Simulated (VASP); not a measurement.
Here is a VASP 6.6.1 calculation.

POSCAR

```
Fe
1.0
    0.0000000000      2.4059651392      2.4059651392
    2.4059651392      0.0000000000      2.4059651392
    2.4059651392      2.4059651392      0.0000000000
Fe
2
Direct
    0.1250000000      0.1250000000      0.1250000000
    0.8750000000      0.8750000000      0.8750000000
```

File INCAR.step1:

```
SYSTEM = Fe
PREC = Accurate
ENCUT = 660
ISMEAR = -1
SIGMA = 0.1
LREAL = .FALSE.
LASPH = .TRUE.
NELM = 120
NBANDS = 15
GGA = PE
ALGO = Normal
EDIFF = 1E-5
LWAVE = .TRUE.
LCHARG = .FALSE.
GGA_COMPAT = .FALSE.
```

The input INCAR.step2:

```
SYSTEM = Fe
PREC = Accurate
ENCUT = 660
EDIFF = 1E-6
ISMEAR = -1
SIGMA = 0.1
LREAL = .FALSE.
LASPH = .TRUE.
NELM = 120
ALGO = Normal
ISIF = 2
LWAVE = .FALSE.
LCHARG = .TRUE.
METAGGA = R2SCAN
LMIXTAU = .TRUE.
LELF = .TRUE.
LVHAR = .TRUE.
NBANDS = 15
ISTART = 1
GGA_COMPAT = .FALSE.
```

The input KPOINTS:

```
regular mesh
0
G
  11 11 11
  0 0 0
```

Potentials or basis: VASP PAW PBE potentials, release 64 (Fe).

Run with:

```sh
$ cat potpaw_PBE.64/Fe/POTCAR > POTCAR
$ cp INCAR.step1 INCAR
$ mpirun -np 1 vasp_std > vasp.out
$ cp INCAR.step2 INCAR
$ mpirun -np 1 vasp_std > vasp.out
```

What does it give for the band gap on the k mesh?

Zero (bands 8 and 9 overlap by 0.69 eV).

Predict the pressure.

-1.0 GPa.

Caveat: the PAW data sets were made with another functional, which shifts forces and pressure a little; the run has no spin polarisation. Spin polarisation is off, so any magnetic state and its effect on volume and gap are missing.

The r2SCAN single point behind this (2 atoms in its input) took 3.5 min of wall time on one MPI rank of Intel Xeon 8259CL. The host was shared, so the time is rough.
